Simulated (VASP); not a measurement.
# Al5Ga (P-3m1) in VASP: single point with PBE

Aim: the single point of Al5Ga with PBE.

All numbers are computed with VASP 6.6.1; they aren't measurements. Logs are shortened: lines on timing, memory, paths and dates and some standing lists are left out, and cuts for length are marked.

**1. The cell of the first run**

The structure is trigonal, space group P-3m1 (No. 164). The conventional cell has a = 2.874 Å, b = 2.874 Å, c = 14.133 Å, α = 90.00°, β = 90.00°, γ = 120.00°. Al (site symmetry 3m) has 9 Al at 2.86 to 2.87 Å and 3 Ga at 2.90 Å within 3.8 Å. Al (site symmetry 3m) has 12 Al at 2.86 to 2.89 Å within 3.8 Å. Within 3.8 Å of Al (site symmetry -3m) lie 12 Al at 2.87 to 2.89 Å. Ga (site symmetry -3m) has 6 Ga at 2.87 Å and 6 Al at 2.90 Å within 3.8 Å.

**2. Single point, PBE**

File INCAR:

```
  PREC = Accurate
  ENCUT = 500
  EDIFF = 1E-6
  ISMEAR = 0
  SIGMA = 0.2
  LREAL = F
  LASPH = T
  NELM = 120
  ALGO = Normal
  ISIF = 2
  LWAVE = F
  LCHARG = F
  GGA = PE
  NBANDS = 23
  GGA_COMPAT = F
```

File KPOINTS:

```
Automatic mesh
0
Gamma
  6 6 2
```

File POSCAR:

```
Al5Ga
1.0
    2.8743561586      0.0000000000      0.0000000000
   -1.4371780793      2.4892654529      0.0000000000
    0.0000000000      0.0000000000     14.1329958872
Al Ga
5 1
Direct
    0.6666666667      0.3333333333      0.8317347059
    0.3333333333      0.6666666667      0.6671416504
    0.3333333333      0.6666666667      0.1682652941
    0.6666666667      0.3333333333      0.3328583496
    0.0000000000      0.0000000000      0.5000000000
    0.0000000000      0.0000000000      0.0000000000
```

Potentials or basis: VASP PAW PBE potentials, release 64 (Al, Ga_d).

Started as:

```console
$ cat potpaw_PBE.64/Al/POTCAR potpaw_PBE.64/Ga_d/POTCAR > POTCAR
$ mpirun -np 1 vasp_std > vasp.out
```

OUTCAR:

```text
PREC = Accurate
   ENCUT = 500
   EDIFF = 1E-6
   ISMEAR = 0
   LREAL = F
   LASPH = T
   NELM = 120
   ISIF = 2
   GGA = PE

 ion  position               nearest neighbor table
   1  0.667  0.333  0.832-   2 2.86   2 2.86   2 2.86   6 2.90   6 2.90   6 2.90
   2  0.333  0.667  0.667-   1 2.86   1 2.86   1 2.86   5 2.89   5 2.89   5 2.89
   3  0.333  0.667  0.168-   4 2.86   4 2.86   4 2.86   6 2.90   6 2.90   6 2.90
   4  0.667  0.333  0.333-   3 2.86   3 2.86   3 2.86   5 2.89   5 2.89   5 2.89
   5  0.000  0.000  0.500-   2 2.89   4 2.89   4 2.89   2 2.89   4 2.89   2 2.89
   6  0.000  0.000  0.000-   1 2.90   3 2.90   1 2.90   3 2.90   1 2.90   3 2.90

  LATTYP: Found a hexagonal cell.
 ALAT       =     2.8743561586
 C/A-ratio  =     4.9169257765

  Lattice vectors:

 A1 = (   2.8743561586,   0.0000000000,   0.0000000000)
 A2 = (  -1.4371780793,   2.4892654529,   0.0000000000)
 A3 = (   0.0000000000,   0.0000000000,  14.1329958872)

Analysis of symmetry for initial positions (statically):
=====================================================================
 Subroutine PRICEL returns:
 Original cell was already a primitive cell.

 Routine SETGRP: Setting up the symmetry group for a
 hexagonal supercell.

 Subroutine GETGRP returns: Found 12 space group operations
 (whereof 12 operations were pure point group operations)
 out of a pool of 24 trial point group operations.

The static configuration has the point symmetry D_3d.

Analysis of symmetry for dynamics (positions and initial velocities):
=====================================================================
 Subroutine PRICEL returns:
 Original cell was already a primitive cell.

 Routine SETGRP: Setting up the symmetry group for a
 hexagonal supercell.

 Subroutine GETGRP returns: Found 12 space group operations
 (whereof 12 operations were pure point group operations)
 out of a pool of 24 trial point group operations.

The dynamic configuration has the point symmetry D_3d.

 Subroutine INISYM returns: Found 12 space group operations
 (whereof 12 operations are pure point group operations),
 and found     1 'primitive' translations

----------------------------------------------------------------------------------------

                                     Primitive cell

  volume of cell :     101.1221

  direct lattice vectors                    reciprocal lattice vectors
     2.874356159  0.000000000  0.000000000     0.347903998  0.200862467  0.000000000
[... 86 lines left out ...]
   NSW    =      0    number of steps for IOM
   IBRION =     -1    ionic relax: 0-MD 1-quasi-New 2-CG
   NFREE  =      0    steps in history (QN), initial steepest desc. (CG)
   ISIF   =      2    stress and relaxation
   ISYM   =      2    0-nonsym 1-usesym 2-fastsym
   POTIM  = 0.5000    time-step for ionic-motion
   TEBEG  =    0.0;   TEEND  =   0.0 temperature during run
   PSTRESS=    0.0 pullay stress
   NELECT =      28.0000    total number of electrons
   NUPDOWN=      -1.0000    fix difference up-down
   EMIN   =  10.00;   EMAX   =-10.00  energy-range for DOS
   EFERMI =   0.00;   METHOD = LEGACY
   ISMEAR =     0;   SIGMA  =   0.20  broadening in eV -4-tet -1-fermi 0-gaus
   EFERMI_NEDOS =   21; number of points for ismear=-14 and -15
   IALGO  =     38    algorithm
   IMIX   =      4    mixing-type and parameters
     AMIX     =   0.40;   BMIX     =  1.00
     AMIX_MAG =   1.60;   BMIX_MAG =  1.00
  volume/ion in A,a.u.               =      16.85       113.73
  Fermi-wavevector in a.u.,A,eV,Ry     =   1.067035  2.016405 15.491111  1.138565
  Thomas-Fermi vector in A             =   2.202639
   LORBIT       =      0    0 simple, 1 ext, 2 COOP (PROOUT), +10 PAW based schemes
   GGA     = PE    functional components
   LHFCALC =     F    Hartree Fock is set to
   AEXX    =    0.0000 exact exchange contribution
   IVDW    =     0    specifies the selected vdW correction
   LEPSILON=     F    determine dielectric tensor
   LRPA    =     F    only Hartree local field effects (RPA)
 non-spin polarized calculation
 Gauss-broadening in eV      SIGMA  =   0.20
  energy-cutoff  :      500.00
  volume of cell :      101.12
 maximum number of plane-waves:      2596
 NGX is ok and might be reduce to    24

 number of electron      27.9999992 magnetization

 Free energy of the ion-electron system (eV)
  ---------------------------------------------------
  ext. energy  EPLUGINS =         0.00000000
  ---------------------------------------------------
  free energy    TOTEN  =       -21.71761085 eV

  energy without entropy =      -21.67687116  energy(sigma->0) =      -21.69724100

 E-fermi :   7.6449     XC(G=0): -10.3659

 val. band max:        7.5894951005   @ k =   0.3333   0.0000   0.0000
 cond. band min:       7.8379709398   @ k =   0.3333   0.0000   0.0000
 fundamental gap:      0.2484758392
 Fermi energy:         7.6448603336

 k-point     1 :       0.0000    0.0000    0.0000
  band No.  band energies     occupation
      1      -7.3925      2.00000
      2      -7.3263      2.00000
      3      -7.3263      2.00000
      4      -7.1520      2.00000
      5      -7.1520      2.00000
      6      -3.6486      2.00000
[... 353 lines left out ...]
     22       9.3274      0.00000
     23       9.3274      0.00000

------------------------ aborting loop because EDIFF is reached ----------------------------------------

  FORCE on cell =-STRESS in cart. coord.  units (eV):
  Direction    XX          YY          ZZ          XY          YZ          ZX
  --------------------------------------------------------------------------------------
  -------------------------------------------------------------------------------------
  Total       -0.3886915     -0.3886915     -0.0305596      0.0000000      0.0000000      0.0000000
  in kB       -6.1584241     -6.1584241     -0.4841852      0.0000000      0.0000000      0.0000000
  external PRESSURE =      -4.2670111 kB  Pullay stress =       0.0000000 kB

 VOLUME and BASIS-vectors are now :
 -----------------------------------------------------------------------------
  energy-cutoff  :      500.00
  volume of cell :      101.12
      direct lattice vectors                 reciprocal lattice vectors
     2.874356159  0.000000000  0.000000000     0.347903998  0.200862467  0.000000000
    -1.437178079  2.489265453  0.000000000     0.000000000  0.401724934  0.000000000
     0.000000000  0.000000000 14.132995887     0.000000000  0.000000000  0.070756406

 POSITION                                       TOTAL-FORCE (eV/Angst)
 -----------------------------------------------------------------------------------
      1.43718      0.82976     11.75490        -0.000000      0.000000     -0.030617
     -0.00000      1.65951      9.42871         0.000000     -0.000000      0.007553
     -0.00000      1.65951      2.37809         0.000000      0.000000      0.030617
      1.43718      0.82976      4.70429        -0.000000     -0.000000     -0.007553
      0.00000      0.00000      7.06650         0.000000     -0.000000      0.000000
      0.00000      0.00000      0.00000         0.000000     -0.000000      0.000000
 -----------------------------------------------------------------------------------
    total drift:                                0.000000     -0.000000      0.000000

  FREE ENERGIE OF THE ION-ELECTRON SYSTEM (eV)
  ---------------------------------------------------
  free  energy   TOTEN  =       -21.7176108470 eV

  energy  without entropy=      -21.6768711563  energy(sigma->0) =      -21.69724100
```

Run time: 29 s. Hardware: 1 thread of Intel Xeon 8481C, shared host; peak memory 0.24 GiB.

Results:

```yaml
Free_energy: -21.7176 eV
Pressure: -0.4 GPa
Largest_force: 0.031 eV/Å
Band_gap_on_the_k_mesh: zero (bands 14 and 15 overlap by 5.46 eV)
```

Forces in eV/Å, atoms in the order of the input:
```
Al   0.000  0.000 -0.031
Al   0.000  0.000  0.008
Al   0.000  0.000  0.031
Al   0.000  0.000 -0.008
Al   0.000  0.000  0.000
Ga   0.000  0.000  0.000
```

Stress tensor (GPa, compression positive):
```
-0.62  0.00  0.00
 0.00 -0.62  0.00
 0.00  0.00 -0.05
```

Caveat: the k points lie up to 0.42 Å⁻¹ apart, too coarse for converged energies and pressures of a metal.

The gap in the log of VASP goes by the Fermi energy; the results here count the filled bands.